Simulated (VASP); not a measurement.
**NaI: vibrations by perturbation theory with PBE**

NaI:

```
Na I
1.0
     5.15075    0.00000    0.00000
    -2.57538    4.46068    0.00000
     0.00000    0.00000    7.97323
Na I
2 2
Direct
  0.33333 0.66667 0.38161
  0.66667 0.33333 0.88161
  0.33333 0.66667 0.99153
  0.66667 0.33333 0.49153
```

* Program: VASP 6.6.1
* Task: vibrations by perturbation theory
* Functional: PBE
* Potentials or basis: VASP PAW PBE potentials, release 64 (Na_pv, I)
* Cutoff: 520 eV
* k mesh: 6 × 6 × 4
* Occupations: gaussian, width 0.01 eV
* Spin: no spin polarisation
* Dipole correction: no
* Further INCAR settings: ALGO = Normal; EDIFF = 1e-08; IBRION = 8; NSW = 1

```json
{"Electronic dielectric tensor (diagonal)": "2.57, 2.57, 2.62", "Born charges (mean of the diagonal)": "Na +1.05; I -1.05 e", "Highest phonon frequency at Γ, LO-TO splitting left out": "143 cm⁻¹"}
```

Phonon frequencies in cm⁻¹ (negative: imaginary):
| q point | frequencies |
| --- | --- |
| (0.000, 0.000, 0.000) | 0 0 0 23 23 65 124 135 135 136 136 143 |

Electronic dielectric tensor:
```
2.57 0.00 0.00
0.00 2.57 0.00
0.00 0.00 2.62
```

Born effective charge tensors (e):
atom 1, Na
```
1.05 0.00 0.00
0.00 1.05 0.00
0.00 0.00 1.06
```
atom 2, Na
```
1.05 0.00 0.00
0.00 1.05 0.00
0.00 0.00 1.06
```
atom 3, I
```
-1.05  0.00  0.00
 0.00 -1.05  0.00
 0.00  0.00 -1.06
```
atom 4, I
```
-1.05  0.00  0.00
 0.00 -1.05  0.00
 0.00  0.00 -1.06
```

Wall time 54 min on 1 thread of AMD EPYC 7R13 Processor (Zen 3), with other jobs on the host, peak memory 0.77 GiB.
